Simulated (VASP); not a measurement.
Write the native input for VASP 6.6.1 that does the following.

- Task: single point
- Functional: PBE
- Potentials or basis: VASP PAW PBE potentials, release 64 (Pb_d)
- Cutoff: 520 eV
- k mesh: 12 × 12 × 1
- Occupations: fermi-dirac, width 0.08 eV
- Spin: no spin polarisation
- Dipole correction: no
- Further INCAR settings: ALGO = Normal; EDIFF = 1e-06; NBANDS = 43

The structure of Pb lies in POSCAR:

```
Pb
1.0
    3.5630884189      0.0000000000      0.0000000000
   -1.7815442094      3.0857250867      0.0000000000
    0.0000000000      0.0000000000     27.6370000000
Pb
5
Direct
    0.8333333333      0.1666666667      0.2958165965
    0.1666666667      0.8333333333      0.3943969012
    0.5000000000      0.5000000000      0.5000000014
    0.8333333333      0.1666666667      0.6056030995
    0.1666666667      0.8333333333      0.7041834014
```

One way to write it, as run:

INCAR

```
SYSTEM = Pb
PREC = Accurate ; ENCUT = 520
EDIFF = 1E-6 ; ISMEAR = -1
SIGMA = 0.08 ; LREAL = .FALSE.
LASPH = .TRUE. ; NELM = 80
ALGO = Normal ; ISIF = 2
LWAVE = .FALSE. ; LCHARG = .FALSE.
GGA = PE ; NBANDS = 43
```

KPOINTS

```
regular mesh
0
G
  12 12 1
  0 0 0
```

Potentials or basis: VASP PAW PBE potentials, release 64 (Pb_d).

Run with:

```console
$ cat potpaw_PBE.64/Pb_d/POTCAR > POTCAR
$ mpirun -np 1 vasp_std > vasp.out
```

It gave:

```yaml
Largest_force: 0.007 eV/Å
Band_gap_on_the_k_mesh: zero (bands 35 and 36 overlap by 4.88 eV)
```

Caveat: there is no dipole correction, which matters where the two faces differ; spin-orbit coupling is left out, which moves the levels of the heavy elements.

Wall time 4.7 min on 1 thread of AMD EPYC 9R45 96-Core Processor (Zen 5), with other jobs on the host, peak memory 0.48 GiB.
